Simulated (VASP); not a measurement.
# AgI (P6_3mc) in VASP: notebook

Aim: see how the results for AgI move with the level of theory and the settings. Levels: PBE, LDA. Tasks: single point.

Everything below comes from runs of VASP 6.6.1. Logs are shortened: lines on timing, memory, paths and dates and some standing lists are left out, and cuts for length are marked.

### Step 1. The cell of the first run

It takes space group P6_3mc (No. 186, hexagonal). Conventional cell: a = 4.559 Å, b = 4.559 Å, c = 7.470 Å, α = 90.00°, β = 90.00°, γ = 120.00°. Within 3.6 Å of I (site symmetry 3m) lie 4 Ag at 2.76 to 2.81 Å. Within 3.6 Å of Ag (site symmetry 3m) lie 4 I at 2.76 to 2.81 Å.

### Step 2. Single point, PBE

INCAR reads:

```
SYSTEM = AgI
ALGO     = Normal         ! electronic algorithm
EDIFF    = 1E-6           ! SCF threshold, eV
ENCUT    = 500            ! plane-wave cutoff, eV
GGA      = PE             ! functional
GGA_COMPAT= .FALSE.      
ISIF     = 2              ! what is computed and relaxed
ISMEAR   = -1             ! smearing method
LASPH    = .TRUE.         ! aspherical terms in the spheres
LCHARG   = .FALSE.        ! write CHGCAR
LREAL    = .FALSE.        ! projectors in reciprocal space
LWAVE    = .FALSE.        ! write WAVECAR
NBANDS   = 26             ! bands
NELM     = 120            ! most SCF steps
PREC     = Accurate       ! precision mode
SIGMA    = 0.05           ! smearing width, eV
```

KPOINTS reads:

```
k-points
0
G
  7 7 4
  0 0 0
```

POSCAR reads:

```
AgI
1.0
    4.5591937027      0.0000000000      0.0000000000
   -2.2795968513      3.9483775673      0.0000000000
    0.0000000000      0.0000000000      7.4695286806
I Ag
2 2
Direct
    0.3333333333      0.6666666667      0.5000000000
    0.6666666667      0.3333333333      0.0000000000
    0.3333333333      0.6666666667      0.1300000000
    0.6666666667      0.3333333333      0.6300000000
```

Potentials or basis: VASP PAW PBE potentials, release 64 (I, Ag).

Started as:

```bash
cat potpaw_PBE.64/I/POTCAR potpaw_PBE.64/Ag/POTCAR > POTCAR
mpirun -np 1 vasp_std > vasp.out
```

OUTCAR:

```text
SYSTEM = AgI
   EDIFF = 1E-6
   ENCUT = 500
   GGA = PE
   ISIF = 2
   ISMEAR = -1
   LASPH = .TRUE.
   LREAL = .FALSE.
   NELM = 120
   PREC = Accurate

 ion  position               nearest neighbor table
   1  0.333  0.667  0.500-   3 2.76   4 2.81   4 2.81   4 2.81
   2  0.667  0.333  0.000-   4 2.76   3 2.81   3 2.81   3 2.81
   3  0.333  0.667  0.130-   1 2.76   2 2.81   2 2.81   2 2.81
   4  0.667  0.333  0.630-   2 2.76   1 2.81   1 2.81   1 2.81

  LATTYP: Found a hexagonal cell.
 ALAT       =     4.5591937027
 C/A-ratio  =     1.6383442266

  Lattice vectors:

 A1 = (   4.5591937027,   0.0000000000,   0.0000000000)
 A2 = (  -2.2795968513,   3.9483775673,   0.0000000000)
 A3 = (   0.0000000000,   0.0000000000,   7.4695286806)

Analysis of symmetry for initial positions (statically):
=====================================================================
 Subroutine PRICEL returns:
 Original cell was already a primitive cell.

 Routine SETGRP: Setting up the symmetry group for a
 hexagonal supercell.

 Subroutine GETGRP returns: Found 12 space group operations
 (whereof  6 operations were pure point group operations)
 out of a pool of 24 trial point group operations.

The static configuration has the point symmetry C_3v.
 The point group associated with its full space group is C_6v.

Analysis of symmetry for dynamics (positions and initial velocities):
=====================================================================
 Subroutine PRICEL returns:
 Original cell was already a primitive cell.

 Routine SETGRP: Setting up the symmetry group for a
 hexagonal supercell.

 Subroutine GETGRP returns: Found 12 space group operations
 (whereof  6 operations were pure point group operations)
 out of a pool of 24 trial point group operations.

The dynamic configuration has the point symmetry C_3v.
 The point group associated with its full space group is C_6v.

 Subroutine INISYM returns: Found 12 space group operations
 (whereof  6 operations are pure point group operations),
 and found     1 'primitive' translations

----------------------------------------------------------------------------------------

                                     Primitive cell

  volume of cell :     134.4621

  direct lattice vectors                    reciprocal lattice vectors
     4.559193703  0.000000000  0.000000000     0.219337029  0.126634293  0.000000000
    -2.279596851  3.948377567  0.000000000     0.000000000  0.253268585  0.000000000
     0.000000000  0.000000000  7.469528681     0.000000000  0.000000000  0.133877256

  length of vectors
     4.559193703  4.559193703  7.469528681     0.253268585  0.253268585  0.133877256

  position of ions in fractional coordinates (direct lattice)
     0.333333333  0.666666667  0.500000000
     0.666666667  0.333333333  0.000000000
     0.333333333  0.666666667  0.130000000
     0.666666667  0.333333333  0.630000000

  ion indices of the primitive-cell ions
   primitive index   ion index
                 1           1
                 2           2
                 3           3
                 4           4

----------------------------------------------------------------------------------------

 KPOINTS: k-points

Automatic generation of k-mesh.
 Grid dimensions read from file:
 generate k-points for:    7    7    4

 Generating k-lattice:

  Cartesian coordinates                     Fractional coordinates (reciprocal lattice)
     0.031333861  0.018090613  0.000000000     0.142857143  0.000000000  0.000000000
     0.000000000  0.036181226  0.000000000     0.000000000  0.142857143  0.000000000
     0.000000000  0.000000000  0.033469314     0.000000000  0.000000000  0.250000000

  Length of vectors
     0.036181226  0.036181226  0.033469314

  Shift w.r.t. Gamma in fractional coordinates (k-lattice)
     0.000000000  0.000000000  0.000000000

 Subroutine IBZKPT returns following result:
 ===========================================

 Found     24 irreducible k-points:

 Following reciprocal coordinates:
            Coordinates               Weight
  0.000000  0.000000  0.000000      1.000000
  0.142857  0.000000  0.000000      6.000000
  0.285714  0.000000  0.000000      6.000000
  0.428571 -0.000000  0.000000      6.000000
  0.142857  0.142857  0.000000      6.000000
  0.285714  0.142857  0.000000     12.000000
[... 16 lines left out ...]
  0.428571  0.142857  0.500000      6.000000
  0.285714  0.285714  0.500000      6.000000
   k-points           NKPTS =     24   k-points in BZ     NKDIM =     24   number of bands    NBANDS=     26
   number of dos      NEDOS =    301   number of ions     NIONS =      4
   total plane-waves  NPLWV =  69984
   dimension x,y,z NGX =    36 NGY =   36 NGZ =   54
   dimension x,y,z NGXF=    72 NGYF=   72 NGZF=  108
   ions per type =               2   2
   NGX,Y,Z   is equivalent  to a cutoff of  13.13, 13.13, 12.02 a.u.
   NGXF,Y,Z  is equivalent  to a cutoff of  26.25, 26.25, 24.04 a.u.
 SYSTEM =  AgI
   PREC   = accura    normal or accurate (medium, high low for compatibility)
   ISTART =      0    job   : 0-new  1-cont  2-samecut
   ICHARG =      2    charge: 1-file 2-atom 10-const
   ISPIN  =      1    spin polarized calculation?
   LNONCOLLINEAR =      F non collinear calculations
   LSORBIT =      F    spin-orbit coupling
   LASPH  =      T    aspherical Exc in radial PAW
   ENCUT  =  500.0 eV  36.75 Ry    6.06 a.u.   8.31  8.31 13.62*2*pi/ulx,y,z
   NELM   =    120;   NELMIN=  2; NELMDL= -5     # of ELM steps
   EDIFF  = 0.1E-05   stopping-criterion for ELM
   LREAL  =      F    real-space projection
   EDIFFG = 0.1E-04   stopping-criterion for IOM
   NSW    =      0    number of steps for IOM
   IBRION =     -1    ionic relax: 0-MD 1-quasi-New 2-CG
   NFREE  =      0    steps in history (QN), initial steepest desc. (CG)
   ISIF   =      2    stress and relaxation
   ISYM   =      2    0-nonsym 1-usesym 2-fastsym
   POTIM  = 0.5000    time-step for ionic-motion
   TEBEG  =    0.0;   TEEND  =   0.0 temperature during run
   PSTRESS=    0.0 pullay stress
   NELECT =      36.0000    total number of electrons
   NUPDOWN=      -1.0000    fix difference up-down
   EMIN   =  10.00;   EMAX   =-10.00  energy-range for DOS
   EFERMI =   0.00;   METHOD = LEGACY
   ISMEAR =    -1;   SIGMA  =   0.05  broadening in eV -4-tet -1-fermi 0-gaus
   EFERMI_NEDOS =   21; number of points for ismear=-14 and -15
   IALGO  =     38    algorithm
   IMIX   =      4    mixing-type and parameters
     AMIX     =   0.40;   BMIX     =  1.00
     AMIX_MAG =   1.60;   BMIX_MAG =  1.00
  volume/ion in A,a.u.               =      33.62       226.85
  Fermi-wavevector in a.u.,A,eV,Ry     =   1.055137  1.993921 15.147570  1.113315
  Thomas-Fermi vector in A             =   2.190324
   LORBIT       =      0    0 simple, 1 ext, 2 COOP (PROOUT), +10 PAW based schemes
   GGA     = PE    functional components
   LHFCALC =     F    Hartree Fock is set to
   AEXX    =    0.0000 exact exchange contribution
   IVDW    =     0    specifies the selected vdW correction
   LEPSILON=     F    determine dielectric tensor
   LRPA    =     F    only Hartree local field effects (RPA)
 non-spin polarized calculation
  energy-cutoff  :      500.00
  volume of cell :      134.46
 maximum number of plane-waves:      3438
 NGX is ok and might be reduce to    36
   NGX = 17   NGY = 17   NGZ = 27

 number of electron      36.0000012 magnetization

 Free energy of the ion-electron system (eV)
  ---------------------------------------------------
  ext. energy  EPLUGINS =         0.00000000
  ---------------------------------------------------
  free energy    TOTEN  =        -9.49885107 eV

  energy without entropy =       -9.49885104  energy(sigma->0) =       -9.49885106

 E-fermi :   4.0548     XC(G=0):  -8.5133

 val. band max:        3.3325585364   @ k =   0.0000   0.0000   0.0000
 cond. band min:       4.7132346342   @ k =   0.0000   0.0000   0.0000
 fundamental gap:      1.3806760978
 Fermi energy:         4.0547585876

 k-point     1 :       0.0000    0.0000    0.0000
  band No.  band energies     occupation
      1      -9.5695      2.00000
      2      -9.2583      2.00000
      3      -1.0228      2.00000
      4      -0.9608      2.00000
      5      -0.9452      2.00000
      6      -0.9452      2.00000
[... 18 lines left out ...]
     25      10.0019      0.00000
     26      10.7593      0.00000

 k-point     2 :       0.1429    0.0000    0.0000
  band No.  band energies     occupation
      1      -9.5204      2.00000
      2      -9.2344      2.00000
      3      -0.9969      2.00000
      4      -0.9856      2.00000
      5      -0.9156      2.00000
      6      -0.8759      2.00000
[... 18 lines left out ...]
     25      10.4064      0.00000
     26      10.4161      0.00000

 k-point     3 :       0.2857    0.0000    0.0000
  band No.  band energies     occupation
      1      -9.4004      2.00000
      2      -9.1856      2.00000
      3      -1.0760      2.00000
      4      -0.9401      2.00000
      5      -0.8549      2.00000
      6      -0.7674      2.00000
[... 18 lines left out ...]
     25      10.7171      0.00000
     26      10.8019      0.00000

 k-point     4 :       0.4286   -0.0000    0.0000
  band No.  band energies     occupation
      1      -9.2851      2.00000
      2      -9.1610      2.00000
      3      -1.0888      2.00000
      4      -0.9595      2.00000
      5      -0.8142      2.00000
      6      -0.6885      2.00000
[... 18 lines left out ...]
     25      10.9284      0.00000
     26      12.2538      0.00000
[... 496 lines left out ...]
      1      -9.2380      2.00000
      2      -9.2380      2.00000
      3      -1.1380      2.00000
      4      -1.1380      2.00000
      5      -0.7620      2.00000
      6      -0.7620      2.00000
[... 18 lines left out ...]
     25      10.5651      0.00000
     26      10.5651      0.00000

 k-point    23 :       0.4286    0.1429    0.5000
  band No.  band energies     occupation
      1      -9.2015      2.00000
      2      -9.2015      2.00000
      3      -1.1357      2.00000
      4      -1.1357      2.00000
      5      -0.7282      2.00000
      6      -0.7282      2.00000
[... 18 lines left out ...]
     25      11.2281      0.00000
     26      11.2281      0.00000

 k-point    24 :       0.2857    0.2857    0.5000
  band No.  band energies     occupation
      1      -9.1929      2.00000
      2      -9.1929      2.00000
      3      -1.0484      2.00000
      4      -1.0484      2.00000
      5      -0.7940      2.00000
      6      -0.7940      2.00000
[... 18 lines left out ...]
     25      10.9471      0.00000
     26      10.9471      0.00000

------------------------ aborting loop because EDIFF is reached ----------------------------------------

  FORCE on cell =-STRESS in cart. coord.  units (eV):
  Direction    XX          YY          ZZ          XY          YZ          ZX
  --------------------------------------------------------------------------------------
  -------------------------------------------------------------------------------------
  Total        1.9052384      1.9052384      2.5027043      0.0000000      0.0000000      0.0000000
  in kB       22.7017841     22.7017841     29.8208626      0.0000000      0.0000000      0.0000000
  external PRESSURE =      25.0748103 kB  Pullay stress =       0.0000000 kB

 VOLUME and BASIS-vectors are now :
 -----------------------------------------------------------------------------
  energy-cutoff  :      500.00
  volume of cell :      134.46
      direct lattice vectors                 reciprocal lattice vectors
     4.559193703  0.000000000  0.000000000     0.219337029  0.126634293  0.000000000
    -2.279596851  3.948377567  0.000000000     0.000000000  0.253268585  0.000000000
     0.000000000  0.000000000  7.469528681     0.000000000  0.000000000  0.133877256

 POSITION                                       TOTAL-FORCE (eV/Angst)
 -----------------------------------------------------------------------------------
     -0.00000      2.63225      3.73476        -0.000000     -0.000000      0.088283
      2.27960      1.31613      0.00000         0.000000      0.000000      0.088283
     -0.00000      2.63225      0.97104         0.000000     -0.000000     -0.088283
      2.27960      1.31613      4.70580        -0.000000      0.000000     -0.088283
 -----------------------------------------------------------------------------------
    total drift:                               -0.000000     -0.000000      0.000649

  FREE ENERGIE OF THE ION-ELECTRON SYSTEM (eV)
  ---------------------------------------------------
  free  energy   TOTEN  =        -9.4988510736 eV

  energy  without entropy=       -9.4988510438  energy(sigma->0) =       -9.49885106
```

It took 80 s on 1 thread of Intel Xeon 8259CL, shared host; peak memory 0.29 GiB.

Results:

```
Free energy            : -9.4989 eV
Pressure               : 2.5 GPa
Largest force          : 0.088 eV/Å
Band gap on the k mesh : 1.38 eV
```

Forces on the atoms (eV/Å):
```
I    0.000  0.000  0.088
I    0.000  0.000  0.088
Ag   0.000  0.000 -0.088
Ag   0.000  0.000 -0.088
```

Caveat: spin-orbit coupling is left out, which moves the levels of the heavy elements.

### Step 3. Single point, LDA

This run uses another cell than the first one, of 34.30 Å³/atom.

INCAR reads:

```
PREC = Accurate
ENCUT = 500
EDIFF = 1E-6
ISMEAR = -1
SIGMA = 0.05
LREAL = F
LASPH = T
NELM = 120
ALGO = Normal
ISIF = 2
LWAVE = F
LCHARG = F
GGA = CA
NBANDS = 26
GGA_COMPAT = F
```

KPOINTS reads:

```
Automatic mesh
0
Gamma
  7 7 4
```

POSCAR reads:

```
AgI
1.0
    4.5900000000      0.0000000000      0.0000000000
   -2.2950000000      3.9750566034      0.0000000000
    0.0000000000      0.0000000000      7.5200000000
I Ag
2 2
Direct
    0.3333333333      0.6666666667      0.5000000000
    0.6666666667      0.3333333333      0.0000000000
    0.3333333333      0.6666666667      0.1300000000
    0.6666666667      0.3333333333      0.6300000000
```

Potentials or basis: VASP PAW LDA potentials, release 64 (I, Ag).

Started as:

```bash
cat potpaw_LDA.64/I/POTCAR potpaw_LDA.64/Ag/POTCAR > POTCAR
mpirun -np 1 vasp_std > vasp.out
```

Run time: 1.9 min. Hardware: 1 thread of Intel Xeon 8259CL, shared host; peak memory 0.25 GiB.

The run converged. Its results:

```
Free energy            : -12.1700 eV
Pressure               : -2.4 GPa
Largest force          : 0.077 eV/Å
Band gap on the k mesh : 1.12 eV
```

Forces in eV/Å, atoms in the order of the input:
```
I    0.000  0.000  0.077
I    0.000  0.000  0.077
Ag   0.000  0.000 -0.077
Ag   0.000  0.000 -0.077
```

Stress tensor (GPa, compression positive):
```
-2.52  0.00  0.00
 0.00 -2.52  0.00
 0.00  0.00 -2.13
```

Levels at points of the mesh, in eV from the valence-band top:
| k point | band 16 | band 17 | band 18 | band 19 | band 20 | band 21 |
| --- | --- | --- | --- | --- | --- | --- |
| (0.00, 0.00, 0.00) | -0.04 | 0.00 | 0.00 | 1.12 | 2.50 | 5.65 |
| (0.00, 0.00, 0.50) | -0.39 | -0.39 | -0.39 | 2.49 | 2.49 | 5.49 |

Caveat: spin-orbit coupling is left out, which moves the levels of the heavy elements.

### Step 4. Single point, LDA

This run uses another cell than the first one, of 34.99 Å³/atom.

INCAR reads:

```
SYSTEM = AgI
PREC = Accurate
ENCUT = 500
EDIFF = 1E-6
ISMEAR = -1
SIGMA = 0.05
LREAL = .False.
LASPH = .True.
NELM = 120
ALGO = Normal
ISIF = 2
LWAVE = .False.
LCHARG = .False.
GGA = CA
NBANDS = 26
GGA_COMPAT = .False.
```

KPOINTS reads:

```
regular mesh
0
Gamma
  7 7 4
  0 0 0
```

POSCAR reads:

```
AgI
1.0
    4.6203982369      0.0000000000      0.0000000000
   -2.3101991184      4.0013822488      0.0000000000
    0.0000000000      0.0000000000      7.5698027759
I Ag
2 2
Direct
    0.3333333333      0.6666666667      0.5000000000
    0.6666666667      0.3333333333      0.0000000000
    0.3333333333      0.6666666667      0.1300000000
    0.6666666667      0.3333333333      0.6300000000
```

Started as:

```bash
cat potpaw_LDA.64/I/POTCAR potpaw_LDA.64/Ag/POTCAR > POTCAR
mpirun -np 1 vasp_std > vasp.out
```

It took 97 s on 1 thread of Intel Xeon 8259CL, shared host; peak memory 0.25 GiB.

It converged, with:

- Free energy: -12.1249 eV
- Pressure: -2.9 GPa
- Largest force: 0.070 eV/Å
- Band gap on the k mesh: 1.12 eV

Forces in eV/Å, atoms in the order of the input:
```
I    0.000  0.000  0.070
I    0.000  0.000  0.070
Ag   0.000  0.000 -0.070
Ag   0.000  0.000 -0.070
```

Stress tensor (GPa, compression positive):
```
-3.01  0.00  0.00
 0.00 -3.01  0.00
 0.00  0.00 -2.71
```

Levels at points of the mesh, in eV from the valence-band top:
```tsv
k point	band 16	band 17	band 18	band 19	band 20	band 21
(0.00, 0.00, 0.00)	-0.04	0.00	0.00	1.12	2.52	5.68
(0.00, 0.00, 0.50)	-0.38	-0.38	-0.38	2.48	2.48	5.49
```

Caveat: spin-orbit coupling is left out, which moves the levels of the heavy elements.

### Step 5. Single point, PBE

This run uses another cell than the first one, of 34.99 Å³/atom.

INCAR reads:

```
PREC = Accurate
ENCUT = 500
EDIFF = 1E-6
ISMEAR = -1
SIGMA = 0.05
LREAL = False
LASPH = True
NELM = 120
ALGO = Normal
ISIF = 2
LWAVE = False
LCHARG = False
GGA = PE
NBANDS = 26
GGA_COMPAT = False
```

KPOINTS reads:

```
Automatic mesh
0
Gamma
  7 7 4
```

POSCAR is that of step 4.

Potentials or basis: VASP PAW PBE potentials, release 64 (I, Ag).

Started as:

```bash
cat potpaw_PBE.64/I/POTCAR potpaw_PBE.64/Ag/POTCAR > POTCAR
mpirun -np 1 vasp_std > vasp.out
```

Run time: 98 s. Hardware: 1 thread of Intel Xeon 8259CL, shared host; peak memory 0.29 GiB.

The run converged. Its results:

```
Free energy            : -9.5603 eV
Pressure               : 1.1 GPa
Largest force          : 0.075 eV/Å
Band gap on the k mesh : 1.38 eV
```

Forces on the atoms (eV/Å):
```
I    0.000  0.000  0.075
I    0.000  0.000  0.075
Ag   0.000  0.000 -0.075
Ag   0.000  0.000 -0.075
```

Stress tensor (GPa, compression positive):
```
0.93 0.00 0.00
0.00 0.93 0.00
0.00 0.00 1.45
```

Levels at points of the mesh, in eV from the valence-band top:
```tsv
k point	band 16	band 17	band 18	band 19	band 20	band 21
(0.00, 0.00, 0.00)	-0.03	0.00	0.00	1.38	2.71	5.80
(0.00, 0.00, 0.50)	-0.37	-0.37	-0.37	2.69	2.69	5.67
```

Caveat: spin-orbit coupling is left out, which moves the levels of the heavy elements.

(Part 1 of 2 ends here.)
